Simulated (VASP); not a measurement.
Write the native input for VASP 6.6.1 that does the following.

```yaml
Task: single point
Functional: r2SCAN
Potentials_or_basis: VASP PAW PBE potentials, release 64 (Ga_d, P)
Cutoff: 520 eV
k_mesh: 6 × 6 × 6
Occupations: fermi-dirac, width 0.02 eV
Spin: no spin polarisation
Dipole_correction: no
Further_INCAR_settings: ALGO = Normal; EDIFF = 1e-06; NBANDS = 26
```

GaP:

```xyz
4
Lattice="1.9808 1.1637 6.4461 -1.9053 1.1442 6.4267 0.0209 -2.2114 6.4196" Properties=species:S:1:pos:R:3 pbc="T T T"
Ga    0.0420    0.0420    8.3993
Ga    0.0545    0.0545   10.8931
P     0.0055    0.0055    1.1072
P     0.0909    0.0909   18.1852
```

One way to write it, as run:

POSCAR

```
GaP
1.0
    1.9807830500      1.1636691500      6.4461341000
   -1.9052569500      1.1442389500      6.4267039000
    0.0209360500     -2.2114459500      6.4195920000
Ga P
2 2
Direct
    0.4353700000      0.4353700000      0.4353700000
    0.5646300000      0.5646300000      0.5646300000
    0.0573900000      0.0573900000      0.0573900000
    0.9426100000      0.9426100000      0.9426100000
```

INCAR.step1

```
SYSTEM = GaP
  ALGO = Normal
  EDIFF = 1E-4
  ENCUT = 520
  GGA = PE
  ISMEAR = -1
  LASPH = .True.
  LCHARG = .False.
  LREAL = .False.
  LWAVE = .True.
  NBANDS = 26
  NELM = 60
  PREC = Accurate
  SIGMA = 0.02
```

INCAR.step2

```
SYSTEM = GaP
  ALGO = Normal
  EDIFF = 1E-6
  ENCUT = 520
  ISIF = 2
  ISMEAR = -1
  ISTART = 1
  LASPH = .True.
  LCHARG = .True.
  LELF = .True.
  LMIXTAU = .True.
  LREAL = .False.
  LVHAR = .True.
  LWAVE = .False.
  METAGGA = R2SCAN
  NBANDS = 26
  NELM = 60
  PREC = Accurate
  SIGMA = 0.02
```

KPOINTS

```
k-points
0
Gamma
  6 6 6
  0 0 0
```

Potentials or basis: VASP PAW PBE potentials, release 64 (Ga_d, P).

Launch:

```sh
$ cat potpaw_PBE.64/Ga_d/POTCAR potpaw_PBE.64/P/POTCAR > POTCAR
$ cp INCAR.step1 INCAR
$ mpirun -np 1 vasp_std > vasp.out
$ cp INCAR.step2 INCAR
$ mpirun -np 1 vasp_std > vasp.out
```

It gave:

```yaml
Pressure: -2.4 GPa
Largest_force: 0.066 eV/Å
Band_gap_on_the_k_mesh: 1.03 eV, indirect (least direct gap 1.45 eV)
```

Caveat: the PAW data sets were made with another functional, which shifts forces and pressure a little.

Run time: 27 min on 1 thread of Intel(R) Xeon(R) Platinum 8559C (Emerald Rapids), on a shared host, peak memory 0.5 GiB.
